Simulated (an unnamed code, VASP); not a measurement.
# One calculation of CO2, two programs

```xyz
3
Lattice="9.2964 0.0000 0.0000 -4.6482 8.0509 0.0000 0.0000 0.0000 25.2191" Properties=species:S:1:pos:R:3 pbc="T T T"
O     0.0000    2.4083   15.7078
O     0.0000    0.0824   15.9892
C     0.0000    1.2443   15.8420
```

Alike in both runs: task single point; functional PBE; dispersion D3(BJ); k mesh 3 × 3 × 1; occupations gaussian, width 0.1 eV; no spin polarisation.

|  | VASP | unnamed code |
| --- | --- | --- |
| version | VASP 6.6.1 | unnamed code |
| potentials or method | VASP PAW PBE potentials, release 64 (O_h, C_h) | scalar-relativistic, plane waves, PAW |
| plane-wave cutoff (eV) | 1000 | 420 |
| valence electrons in the cell | 16 | 16 |

The unnamed code gave:

```
gap on the k mesh at the Fermi level (eV) : 7.94
rms of the force components (eV/Å)        : 0.057
```

**Question.** Which values does VASP return?

**Answer.** gap on the k mesh at the Fermi level (eV): 7.95; rms of the force components (eV/Å): 0.055.

How long it took:

- unnamed code: 2.6 s of wall time on 4 threads of an Intel Xeon 6975P-C (Granite Rapids), started by `dft run input.yaml --threads 4 --pin off --max-ram 10240MiB --backend cpu --events-out ev --progress --plain --runs-dir out`.

Each run was timed once on a shared host, so it is rough. A run may also have computed things that aren't shown. The unnamed code was a development build.
